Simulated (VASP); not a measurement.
Wanted: the native input for a VASP 6.6.1 run.

```yaml
Task: single point
Functional: LDA
Potentials_or_basis: VASP PAW LDA potentials, release 64 (Ir)
Cutoff: 500 eV
k_mesh: 18 × 18 × 18
Occupations: gaussian, width 0.05 eV
Spin: no spin polarisation
Dipole_correction: no
Further_INCAR_settings: ALGO = Normal; EDIFF = 1e-06; NBANDS = 10
```

The structure of Ir lies in POSCAR:

```
Ir
1.0
    0.0000000000      1.8818694144      1.8818694144
    1.8818694144      0.0000000000      1.8818694144
    1.8818694144      1.8818694144      0.0000000000
Ir
1
Direct
    0.0000000000      0.0000000000      0.0000000000
```

These files were run (other wordings do the same):

INCAR

```
PREC = Accurate
ENCUT = 500
EDIFF = 1E-6
ISMEAR = 0
SIGMA = 0.05
LREAL = F
LASPH = T
NELM = 120
ALGO = Normal
ISIF = 2
LWAVE = F
LCHARG = F
NBANDS = 10
GGA_COMPAT = F
```

KPOINTS

```
regular mesh
0
Gamma
  18 18 18
```

Potentials or basis: VASP PAW LDA potentials, release 64 (Ir).

The run is started by

```console
$ cat potpaw_LDA.64/Ir/POTCAR > POTCAR
$ mpirun -np 1 vasp_std > vasp.out
```

Results of the run:

* Pressure: 19.7 GPa
* Band gap on the k mesh: zero (an odd number of electrons rules out a gap without spin polarisation)

Caveat: the cell stands under pressure; spin-orbit coupling is left out, which moves the levels of the heavy elements.

Run time: 23 s on 1 thread of Intel Xeon 8481C, with other jobs on the host, peak memory 0.14 GiB.
